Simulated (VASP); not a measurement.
# VN2 (I4/mcm) in VASP: further runs, part 2 of 2

VASP 6.6.1. The steps go on from the part before.

## (3) Single point, PBE (strain -0.050 along x and y, -0.025 along z)

INCAR

```
SYSTEM = VN2
ALGO     = Normal         ! electronic algorithm
EDIFF    = 1E-6           ! SCF threshold, eV
ENCUT    = 520            ! plane-wave cutoff, eV
GGA      = PE             ! functional
ISIF     = 2              ! what is computed and relaxed
ISMEAR   = 0              ! smearing method
LASPH    = .TRUE.         ! aspherical terms in the spheres
LCHARG   = .TRUE.         ! write CHGCAR
LELF     = .TRUE.         ! ELF
LREAL    = .FALSE.        ! projectors in reciprocal space
LVHAR    = .TRUE.       
LWAVE    = .FALSE.        ! write WAVECAR
NBANDS   = 32             ! bands
NELM     = 80             ! most SCF steps
PREC     = Accurate       ! precision mode
SIGMA    = 0.15           ! smearing width, eV
```

KPOINTS

```
k-points
0
G
  16 16 16
  0 0 0
```

POSCAR

```
VN2
1.0
   -2.0456815399      2.0456815399      2.4221350486
    2.0456815399     -2.0456815399      2.4221350486
    2.0456815399      2.0456815399     -2.4221350486
V N
2 4
Direct
    0.2500000000      0.2500000000      0.0000000000
    0.7500000000      0.7500000000      0.0000000000
    0.1135731475      0.6135731475      0.7271462950
    0.6135731475      0.8864268525      0.5000000000
    0.8864268525      0.3864268525      0.2728537050
    0.3864268525      0.1135731475      0.5000000000
```

Potentials or basis: VASP PAW PBE potentials, release 64 (V_sv, N).

Command:

```sh
> cat potpaw_PBE.64/V_sv/POTCAR potpaw_PBE.64/N/POTCAR > POTCAR
> mpirun -np 1 vasp_std > vasp.out
```

OUTCAR:

```text
SYSTEM = VN2
   EDIFF = 1E-6
   ENCUT = 520
   GGA = PE
   ISIF = 2
   ISMEAR = 0
   LASPH = .TRUE.
   LREAL = .FALSE.
   NELM = 80
   PREC = Accurate

 ion  position               nearest neighbor table
   1  0.250  0.250  0.000-   5 2.05   3 2.05   5 2.05   6 2.05   6 2.05   3 2.05   4 2.05   4 2.05
                             2 2.42   2 2.42   2 2.89   2 2.89   2 2.89   2 2.89
   2  0.750  0.750  0.000-   5 2.05   3 2.05   4 2.05   5 2.05   4 2.05   3 2.05   6 2.05   6 2.05
                             1 2.42   1 2.42   1 2.89   1 2.89   1 2.89   1 2.89
   3  0.114  0.614  0.727-   5 1.31   1 2.05   1 2.05   2 2.05   2 2.05
   4  0.614  0.886  0.500-   6 1.31   2 2.05   2 2.05   1 2.05   1 2.05
[... 1052 lines left out ...]
  Total       16.6038762     16.6038762     10.7910215      0.0000000      0.0000000      0.0000000
  in kB      656.1236167    656.1236167    426.4211573      0.0000000      0.0000000      0.0000000
  external PRESSURE =     579.5561303 kB  Pullay stress =       0.0000000 kB

 VOLUME and BASIS-vectors are now :
 -----------------------------------------------------------------------------
  energy-cutoff  :      520.00
  volume of cell :       40.54
      direct lattice vectors                 reciprocal lattice vectors
    -2.045681540  2.045681540  2.422135049     0.000000000  0.244417320  0.206429448
     2.045681540 -2.045681540  2.422135049     0.244417320  0.000000000  0.206429448
     2.045681540  2.045681540 -2.422135049     0.244417320  0.244417320  0.000000000

 POSITION                                       TOTAL-FORCE (eV/Angst)
 -----------------------------------------------------------------------------------
      0.00000      0.00000      1.21107         0.000000     -0.000000      0.000000
      0.00000      0.00000      3.63320         0.000000     -0.000000      0.000000
      2.51035      0.46467      0.00000         1.005389      1.005389     -0.000000
      1.58101      0.46467      2.42214        -1.005389      1.005389      0.000000
     -0.46467      1.58101      2.42214        -1.005389     -1.005389      0.000000
      0.46467      1.58101      0.00000         1.005389     -1.005389     -0.000000
 -----------------------------------------------------------------------------------
    total drift:                               -0.000000     -0.000000      0.000000

  FREE ENERGIE OF THE ION-ELECTRON SYSTEM (eV)
  ---------------------------------------------------
  free  energy   TOTEN  =       -52.3936385438 eV

  energy  without entropy=      -52.3707832872  energy(sigma->0) =      -52.38221092
```

OSZICAR:

```text
N       E                     dE             d eps       ncg     rms          rms(c)
DAV:   1     0.587765107451E+03    0.58777E+03   -0.26365E+04 22384   0.167E+03
DAV:   2    -0.221861632790E+02   -0.60995E+03   -0.56549E+03 24904   0.528E+02
DAV:   3    -0.635018815925E+02   -0.41316E+02   -0.40250E+02 24224   0.147E+02
DAV:   4    -0.643639690032E+02   -0.86209E+00   -0.85835E+00 27584   0.201E+01
DAV:   5    -0.643789537124E+02   -0.14985E-01   -0.14982E-01 24648   0.243E+00    0.518E+01
DAV:   6    -0.573537789787E+02    0.70252E+01   -0.69114E+01 25624   0.784E+01    0.213E+01
DAV:   7    -0.532074786915E+02    0.41463E+01   -0.28679E+01 23096   0.603E+01    0.218E+01
DAV:   8    -0.523779334113E+02    0.82955E+00   -0.26545E+00 23416   0.172E+01    0.355E+00
DAV:   9    -0.523984294293E+02   -0.20496E-01   -0.16981E-01 25544   0.269E+00    0.937E-01
DAV:  10    -0.523939349208E+02    0.44945E-02   -0.13327E-02 23072   0.119E+00    0.279E-01
DAV:  11    -0.523936475393E+02    0.28738E-03   -0.17313E-03 24216   0.286E-01    0.102E-01
DAV:  12    -0.523936506470E+02   -0.31076E-05   -0.26477E-04 24416   0.125E-01    0.313E-02
DAV:  13    -0.523936420142E+02    0.86328E-05   -0.66382E-05 22912   0.864E-02    0.272E-02
DAV:  14    -0.523936390520E+02    0.29621E-05   -0.13030E-05 22808   0.437E-02    0.806E-03
DAV:  15    -0.523936385438E+02    0.50821E-06   -0.81647E-07 11600   0.116E-02
   1 F= -.52393639E+02 E0= -.52382211E+02  d E =-.228553E-01
```

It took 6.9 min on 1 thread of Intel Xeon Platinum 8259CL at 2.50GHz (Skylake/Cascade Lake), shared host; peak memory 0.43 GiB.

Results:

```
Free energy            : -52.3936 eV
Pressure               : 58.0 GPa
Largest force          : 1.422 eV/Å
Band gap on the k mesh : zero (band 23 reaches 13.97 eV, above the bottom of band 24 at 13.52 eV)
```

Forces in eV/Å, atoms in the order of the input:
```
V    0.000  0.000  0.000
V    0.000  0.000  0.000
N    1.005  1.005  0.000
N   -1.005  1.005  0.000
N   -1.005 -1.005  0.000
N    1.005 -1.005  0.000
```

Caveat: the cell differs from its parent crystal (strain -0.050 along x and y, -0.025 along z); the run has no spin polarisation; forces of over 1 eV/Å act on the atoms, so gaps and moduli don't describe the material at rest.

## (4) Single point, PBE (strain -0.050 along x and y, +0.000 along z)

INCAR

```
PREC = Accurate
ENCUT = 520
EDIFF = 1E-6
ISMEAR = 0
SIGMA = 0.15
LREAL = F
LASPH = T
NELM = 80
ALGO = Normal
ISIF = 2
LWAVE = F
LCHARG = F
GGA = PE
NBANDS = 32
```

KPOINTS

```
regular mesh
0
Gamma
  16 16 16
```

Edit POSCAR of step 3 so:

```diff
@@ -2,5 +2,5 @@
 1.0
-   -2.0456815399      2.0456815399      2.4221350486
-    2.0456815399     -2.0456815399      2.4221350486
-    2.0456815399      2.0456815399     -2.4221350486
+   -2.0456815399      2.0456815399      2.4842410755
+    2.0456815399     -2.0456815399      2.4842410755
+    2.0456815399      2.0456815399     -2.4842410755
 V N
```

Command:

```sh
> cat potpaw_PBE.64/V_sv/POTCAR potpaw_PBE.64/N/POTCAR > POTCAR
> mpirun -np 1 vasp_std > vasp.out
```

Run time: 6.5 min. Hardware: 1 thread of Intel Xeon Platinum 8259CL at 2.50GHz (Skylake/Cascade Lake), shared host; peak memory 0.44 GiB.

The run converged. Its results:

* Free energy: -52.6089 eV
* Pressure: 45.9 GPa
* Largest force: 1.358 eV/Å
* Band gap on the k mesh: zero (band 23 reaches 13.50 eV, above the bottom of band 24 at 13.01 eV)

Forces in eV/Å, atoms in the order of the input:
```
V    0.000  0.000  0.000
V    0.000  0.000  0.000
N    0.961  0.961  0.000
N   -0.961  0.961  0.000
N   -0.961 -0.961  0.000
N    0.961 -0.961  0.000
```

Stress tensor (GPa, compression positive):
```
57.14  0.00  0.00
 0.00 57.14  0.00
 0.00  0.00 23.32
```

Levels at points of the mesh, in eV from the Fermi level:
```csv
k point,band 19,band 20,band 21,band 22,band 23,band 24,band 25,band 26,band 27,band 28
"(0.00, 0.00, 0.00)",-3.66,-3.35,-2.81,-2.81,-2.57,0.88,0.88,1.02,1.32,2.07
"(0.50, 0.00, 0.00)",-3.65,-3.65,-3.63,-3.63,0.22,0.22,0.92,0.92,1.04,1.04
"(0.50, 0.50, 0.00)",-5.61,-5.29,-3.13,-2.88,-1.24,0.33,0.72,1.40,2.03,2.39
"(0.50, 0.50, 0.50)",-5.63,-2.76,-2.76,-0.79,-0.21,0.05,0.11,0.38,2.09,2.28
```

Caveat: the cell differs from its parent crystal (strain -0.050 along x and y, +0.000 along z); the run has no spin polarisation; forces of over 1 eV/Å act on the atoms, so gaps and moduli don't describe the material at rest.

## (5) Summary

```tsv
cell	gap on the mesh (eV)	pressure (GPa)	largest force (eV/Å)
a = 3.734 Å, angles 113.6, 113.6, 101.6°, 6 atoms	none	72.0	1.48
a = 3.773 Å, angles 114.3, 114.3, 100.1°, 6 atoms	none	58.0	1.42
a = 3.813 Å, angles 115.1, 115.1, 98.7°, 6 atoms	none	45.9	1.36
```

Alike in all rows: task single point; level PBE; potentials or basis VASP PAW PBE potentials, release 64 (V_sv, N); no spin polarisation; k mesh 16 × 16 × 16; cutoff (eV) 520; smearing gaussian 0.15 eV.

Caveats: the run has no spin polarisation; forces of over 1 eV/Å act on the atoms, so gaps and moduli don't describe the material at rest.

Absolute energies hang on the potentials; compare differences alone.
